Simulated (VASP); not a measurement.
# BRu4 (P6_3/mmc) in VASP: a series of runs

The runs below take BRu4 through single point, with PBE.

Program: VASP 6.6.1. These are calculated values, not measurements. Logs are shortened: lines on timing, memory, paths and dates and some standing lists are left out, and cuts for length are marked.

### 1 The cell of the first run

The structure is hexagonal, space group P6_3/mmc (No. 194). The conventional cell has a = 2.783 Å, b = 2.783 Å, c = 18.479 Å, α = 90.00°, β = 90.00°, γ = 120.00°. B (site symmetry -6m2) has 6 Ru at 2.15 Å and 6 B at 2.78 Å within 2.8 Å. Within 2.9 Å of Ru (site symmetry 3m) lie 3 B at 2.15 Å and 10 Ru at 2.67 to 2.87 Å. Ru (site symmetry 3m) has 12 Ru at 2.64 to 2.78 Å and 1 B at 3.57 Å within 3.6 Å.

### 2 Single point, PBE, collinear spin, ferromagnetic start

INCAR reads:

```
SYSTEM = BRu4
PREC     = Accurate       ! precision mode
ENCUT    = 500            ! plane-wave cutoff, eV
EDIFF    = 1E-6           ! SCF threshold, eV
ISMEAR   = 0              ! smearing method
SIGMA    = 0.1            ! smearing width, eV
LREAL    = .False.        ! projectors in reciprocal space
LASPH    = .True.         ! aspherical terms in the spheres
NELM     = 200            ! most SCF steps
ALGO     = Normal         ! electronic algorithm
ISIF     = 2              ! what is computed and relaxed
LWAVE    = .False.        ! write WAVECAR
LCHARG   = .False.        ! write CHGCAR
ISPIN    = 2              ! spin polarisation
MAGMOM   = 0 0 1 1 1 1 1 1 1 1 ! initial moments
LORBIT   = 11             ! projections on sites
LMAXMIX  = 4              ! l up to which the mixer works
GGA      = PE             ! functional
NBANDS   = 74             ! bands
GGA_COMPAT= .False.
```

KPOINTS reads:

```
Automatic mesh
0
Gamma
  6 6 1
  0 0 0
```

POSCAR reads:

```
BRu4
1.0
    2.7828984360      0.0000000000      0.0000000000
   -1.3914492180      2.4100607417      0.0000000000
    0.0000000000      0.0000000000     18.4789470840
B Ru
2 8
Direct
    0.6666666667      0.3333333333      0.2500000000
    0.3333333333      0.6666666667      0.7500000000
    0.3333333333      0.6666666667      0.1724706305
    0.3333333333      0.6666666667      0.3275293695
    0.6666666667      0.3333333333      0.0568272956
    0.3333333333      0.6666666667      0.9431727044
    0.6666666667      0.3333333333      0.8275293695
    0.6666666667      0.3333333333      0.6724706305
    0.3333333333      0.6666666667      0.5568272956
    0.6666666667      0.3333333333      0.4431727044
```

Potentials or basis: VASP PAW PBE potentials, release 64 (B, Ru_pv).

Run with:

```console
cat potpaw_PBE.64/B/POTCAR potpaw_PBE.64/Ru_pv/POTCAR > POTCAR
mpirun -np 1 vasp_std > vasp.out
```

OUTCAR:

```text
SYSTEM = BRu4
   PREC = Accurate
   ENCUT = 500
   EDIFF = 1E-6
   ISMEAR = 0
   LREAL = .False.
   LASPH = .True.
   NELM = 200
   ISIF = 2
   ISPIN = 2
   LORBIT = 11
   GGA = PE

 ion  position               nearest neighbor table
   1  0.667  0.333  0.250-   3 2.15   4 2.15   3 2.15   4 2.15   3 2.15   4 2.15
   2  0.333  0.667  0.750-   7 2.15   8 2.15   7 2.15   8 2.15   7 2.15   8 2.15
   3  0.333  0.667  0.172-   1 2.15   1 2.15   1 2.15   5 2.67   5 2.67   5 2.67   4 2.87
   4  0.333  0.667  0.328-   1 2.15   1 2.15   1 2.15  10 2.67  10 2.67  10 2.67   3 2.87
   5  0.667  0.333  0.057-   6 2.64   6 2.64   6 2.64   3 2.67   3 2.67   3 2.67
   6  0.333  0.667  0.943-   5 2.64   5 2.64   5 2.64   7 2.67   7 2.67   7 2.67
   7  0.667  0.333  0.828-   2 2.15   2 2.15   2 2.15   6 2.67   6 2.67   6 2.67   8 2.87
   8  0.667  0.333  0.672-   2 2.15   2 2.15   2 2.15   9 2.67   9 2.67   9 2.67   7 2.87
   9  0.333  0.667  0.557-  10 2.64  10 2.64  10 2.64   8 2.67   8 2.67   8 2.67
  10  0.667  0.333  0.443-   9 2.64   9 2.64   9 2.64   4 2.67   4 2.67   4 2.67

  LATTYP: Found a hexagonal cell.
 ALAT       =     2.7828984360
 C/A-ratio  =     6.6401801966

  Lattice vectors:

 A1 = (   2.7828984360,   0.0000000000,   0.0000000000)
 A2 = (  -1.3914492180,   2.4100607417,   0.0000000000)
 A3 = (   0.0000000000,   0.0000000000,  18.4789470840)

Analysis of symmetry for initial positions (statically):
=====================================================================
 Subroutine PRICEL returns:
 Original cell was already a primitive cell.

 Routine SETGRP: Setting up the symmetry group for a
 hexagonal supercell.

 Subroutine GETGRP returns: Found 24 space group operations
 (whereof 12 operations were pure point group operations)
 out of a pool of 24 trial point group operations.

The static configuration has the point symmetry D_3d.
 The point group associated with its full space group is D_6h.

Analysis of symmetry for dynamics (positions and initial velocities):
=====================================================================
 Subroutine PRICEL returns:
 Original cell was already a primitive cell.

 Routine SETGRP: Setting up the symmetry group for a
 hexagonal supercell.

 Subroutine GETGRP returns: Found 24 space group operations
 (whereof 12 operations were pure point group operations)
 out of a pool of 24 trial point group operations.

The dynamic configuration has the point symmetry D_3d.
 The point group associated with its full space group is D_6h.

Analysis of structural, dynamic, and magnetic symmetry:
=====================================================================
 Subroutine PRICEL returns:
 Original cell was already a primitive cell.

 Routine SETGRP: Setting up the symmetry group for a
 hexagonal supercell.

 Subroutine GETGRP returns: Found 24 space group operations
 (whereof 12 operations were pure point group operations)
 out of a pool of 24 trial point group operations.

The overall configuration has the point symmetry D_3d.
 The point group associated with its full space group is D_6h.

 Subroutine INISYM returns: Found 24 space group operations
 (whereof 12 operations are pure point group operations),
 and found     1 'primitive' translations

----------------------------------------------------------------------------------------

                                     Primitive cell

  volume of cell :     123.9375

  direct lattice vectors                    reciprocal lattice vectors
     2.782898436  0.000000000  0.000000000     0.359337584  0.207463651  0.000000000
    -1.391449218  2.410060742  0.000000000     0.000000000  0.414927301  0.000000000
     0.000000000  0.000000000 18.478947084     0.000000000  0.000000000  0.054115637

  length of vectors
     2.782898436  2.782898436 18.478947084     0.414927301  0.414927301  0.054115637

  position of ions in fractional coordinates (direct lattice)
     0.666666667  0.333333333  0.250000000
     0.333333333  0.666666667  0.750000000
     0.333333333  0.666666667  0.172470631
     0.333333333  0.666666667  0.327529369
[... 63 lines left out ...]
 SYSTEM =  BRu4
   PREC   = accura    normal or accurate (medium, high low for compatibility)
   ISTART =      0    job   : 0-new  1-cont  2-samecut
   ICHARG =      2    charge: 1-file 2-atom 10-const
   ISPIN  =      2    spin polarized calculation?
   LNONCOLLINEAR =      F non collinear calculations
   LSORBIT =      F    spin-orbit coupling
   LASPH  =      T    aspherical Exc in radial PAW
   ENCUT  =  500.0 eV  36.75 Ry    6.06 a.u.   5.07  5.07 33.69*2*pi/ulx,y,z
   NELM   =    200;   NELMIN=  2; NELMDL= -5     # of ELM steps
   EDIFF  = 0.1E-05   stopping-criterion for ELM
   LREAL  =      F    real-space projection
   EDIFFG = 0.1E-04   stopping-criterion for IOM
   NSW    =      0    number of steps for IOM
   IBRION =     -1    ionic relax: 0-MD 1-quasi-New 2-CG
   NFREE  =      0    steps in history (QN), initial steepest desc. (CG)
   ISIF   =      2    stress and relaxation
   ISYM   =      2    0-nonsym 1-usesym 2-fastsym
   POTIM  = 0.5000    time-step for ionic-motion
   TEBEG  =    0.0;   TEEND  =   0.0 temperature during run
   PSTRESS=    0.0 pullay stress
   NELECT =     118.0000    total number of electrons
   NUPDOWN=      -1.0000    fix difference up-down
   EMIN   =  10.00;   EMAX   =-10.00  energy-range for DOS
   EFERMI =   0.00;   METHOD = LEGACY
   ISMEAR =     0;   SIGMA  =   0.10  broadening in eV -4-tet -1-fermi 0-gaus
   EFERMI_NEDOS =   21; number of points for ismear=-14 and -15
   IALGO  =     38    algorithm
   IMIX   =      4    mixing-type and parameters
     AMIX     =   0.40;   BMIX     =  1.00
     AMIX_MAG =   1.60;   BMIX_MAG =  1.00
  volume/ion in A,a.u.               =      12.39        83.64
  Fermi-wavevector in a.u.,A,eV,Ry     =   1.610527  3.043455 35.290748  2.593797
  Thomas-Fermi vector in A             =   2.706063
   LORBIT       =     11    0 simple, 1 ext, 2 COOP (PROOUT), +10 PAW based schemes
   GGA     = PE    functional components
   LHFCALC =     F    Hartree Fock is set to
   AEXX    =    0.0000 exact exchange contribution
   IVDW    =     0    specifies the selected vdW correction
   LEPSILON=     F    determine dielectric tensor
   LRPA    =     F    only Hartree local field effects (RPA)
 spin polarized calculation
 Gauss-broadening in eV      SIGMA  =   0.10
  energy-cutoff  :      500.00
  volume of cell :      123.94
 maximum number of plane-waves:      3171
   NGX = 11   NGY = 11   NGZ = 67

 number of electron     117.9999972 magnetization       0.0049251

 number of electron     117.9999972 magnetization      -0.0001780

 Free energy of the ion-electron system (eV)
  ---------------------------------------------------
  ext. energy  EPLUGINS =         0.00000000
  ---------------------------------------------------
  free energy    TOTEN  =       -87.90977491 eV

  energy without entropy =      -87.86301819  energy(sigma->0) =      -87.88639655

 E-fermi :  11.9619     XC(G=0): -13.8096

 val. band max:       11.9290243604   @ k =   0.5000  -0.0000   0.0000
 cond. band min:      11.9699130932   @ k =   0.3333   0.0000   0.0000
 fundamental gap:      0.0408887328
 Fermi energy:        11.9619112377

 spin component 1

 k-point     1 :       0.0000    0.0000    0.0000
  band No.  band energies     occupation
      1     -31.6072      1.00000
      2     -31.5671      1.00000
      3     -31.3642      1.00000
      4     -31.2419      1.00000
      5     -31.0632      1.00000
      6     -30.9297      1.00000
[... 507 lines left out ...]
     70      16.2851      0.00000
     71      17.9165      0.00000
 Fermi energy:        11.9619112377

 spin component 2

 k-point     1 :       0.0000    0.0000    0.0000
  band No.  band energies     occupation
      1     -31.6072      1.00000
      2     -31.5671      1.00000
      3     -31.3643      1.00000
      4     -31.2420      1.00000
      5     -31.0633      1.00000
      6     -30.9298      1.00000
[... 507 lines left out ...]
     70      16.2850      0.00000
     71      17.9165      0.00000
 [bands above 71 left out]

------------------------ aborting loop because EDIFF is reached ----------------------------------------

  FORCE on cell =-STRESS in cart. coord.  units (eV):
  Direction    XX          YY          ZZ          XY          YZ          ZX
  --------------------------------------------------------------------------------------
  -------------------------------------------------------------------------------------
  Total       -0.1901168     -0.1901168      0.7569764      0.0000000      0.0000000      0.0000000
  in kB       -2.4576976     -2.4576976      9.7856652      0.0000000      0.0000000      0.0000000
  external PRESSURE =       1.6234234 kB  Pullay stress =       0.0000000 kB

 VOLUME and BASIS-vectors are now :
 -----------------------------------------------------------------------------
  energy-cutoff  :      500.00
  volume of cell :      123.94
      direct lattice vectors                 reciprocal lattice vectors
     2.782898436  0.000000000  0.000000000     0.359337584  0.207463651  0.000000000
    -1.391449218  2.410060742  0.000000000     0.000000000  0.414927301  0.000000000
     0.000000000  0.000000000 18.478947084     0.000000000  0.000000000  0.054115637

 POSITION                                       TOTAL-FORCE (eV/Angst)
 -----------------------------------------------------------------------------------
      1.39145      0.80335      4.61974        -0.000000     -0.000000      0.000000
     -0.00000      1.60671     13.85921        -0.000000      0.000000      0.000000
     -0.00000      1.60671      3.18708         0.000000      0.000000     -0.069020
     -0.00000      1.60671      6.05240        -0.000000      0.000000      0.069020
      1.39145      0.80335      1.05011        -0.000000      0.000000      0.384517
     -0.00000      1.60671     17.42884         0.000000     -0.000000     -0.384517
      1.39145      0.80335     15.29187         0.000000     -0.000000      0.069020
      1.39145      0.80335     12.42655         0.000000     -0.000000     -0.069020
     -0.00000      1.60671     10.28958         0.000000     -0.000000      0.384517
      1.39145      0.80335      8.18936        -0.000000      0.000000     -0.384517
 -----------------------------------------------------------------------------------
    total drift:                               -0.000000      0.000000     -0.000000

  FREE ENERGIE OF THE ION-ELECTRON SYSTEM (eV)
  ---------------------------------------------------
  free  energy   TOTEN  =       -87.9097749122 eV

  energy  without entropy=      -87.8630181861  energy(sigma->0) =      -87.88639655

 total charge

# of ion       s       p       d       tot
------------------------------------------
    1        0.729   1.135   0.000   1.863
    2        0.729   1.135   0.000   1.863
    3        0.391   6.342   6.035  12.768
    4        0.391   6.342   6.035  12.768
    5        0.392   6.289   5.903  12.584
    6        0.392   6.289   5.903  12.584
    7        0.391   6.342   6.035  12.768
    8        0.391   6.342   6.035  12.768
    9        0.392   6.289   5.903  12.584
   10        0.392   6.289   5.903  12.584
--------------------------------------------------
tot          4.588  52.793  47.754 105.135

 magnetization (x)

# of ion       s       p       d       tot
------------------------------------------
    1       -0.000  -0.000   0.000  -0.000
    2       -0.000  -0.000   0.000  -0.000
    3       -0.000  -0.000  -0.000  -0.000
    4       -0.000  -0.000  -0.000  -0.000
    5       -0.000   0.000   0.000   0.000
    6       -0.000   0.000   0.000   0.000
    7       -0.000  -0.000  -0.000  -0.000
    8       -0.000  -0.000  -0.000  -0.000
    9       -0.000   0.000   0.000   0.000
   10       -0.000   0.000   0.000   0.000
--------------------------------------------------
tot         -0.000  -0.000   0.000  -0.000
```

Wall time 4 min (1 thread of Oxide Virtual Turin-like, shared host); peak memory 0.27 GiB.

Results:

```
Free energy                                           : -87.9098 eV
Pressure                                              : 0.2 GPa
Largest force                                         : 0.385 eV/Å
Band gap on the k mesh                                : zero (filled and empty bands overlap)
Net moment                                            : 0.00 μB per cell
Valence electrons inside the program's atomic spheres : B 1.86; Ru 12.77, 12.58 (each value once)
```

Forces on the atoms (eV/Å):
```
B    0.000  0.000  0.000
B    0.000  0.000  0.000
Ru   0.000  0.000 -0.069
Ru   0.000  0.000  0.069
Ru   0.000  0.000  0.385
Ru   0.000  0.000 -0.385
Ru   0.000  0.000  0.069
Ru   0.000  0.000 -0.069
Ru   0.000  0.000  0.385
Ru   0.000  0.000 -0.385
```

Stress tensor (GPa, compression positive):
```
-0.25  0.00  0.00
 0.00 -0.25  0.00
 0.00  0.00  0.98
```

Levels at points of the mesh, in eV from the Fermi level:
Spin up:
| k point | band 55 | band 56 | band 57 | band 58 | band 59 | band 60 | band 61 | band 62 |
| --- | --- | --- | --- | --- | --- | --- | --- | --- |
| (0.00, 0.00, 0.00) | -1.84 | -1.84 | -1.19 | -1.19 | -1.13 | -1.13 | -0.63 | -0.20 |
| (0.50, 0.00, 0.00) | 0.21 | 0.68 | 0.83 | 0.94 | 0.96 | 1.03 | 1.24 | 1.27 |
Spin down:
| k point | band 55 | band 56 | band 57 | band 58 | band 59 | band 60 | band 61 | band 62 |
| --- | --- | --- | --- | --- | --- | --- | --- | --- |
| (0.00, 0.00, 0.00) | -1.84 | -1.84 | -1.19 | -1.19 | -1.13 | -1.13 | -0.63 | -0.20 |
| (0.50, 0.00, 0.00) | 0.21 | 0.68 | 0.83 | 0.94 | 0.96 | 1.03 | 1.24 | 1.27 |

Caveat: the k points lie up to 0.43 Å⁻¹ apart, too coarse for converged energies and pressures of a metal.

[end of part 1 of 2]

The gap in the log of VASP goes by the Fermi energy; the results here count the filled bands.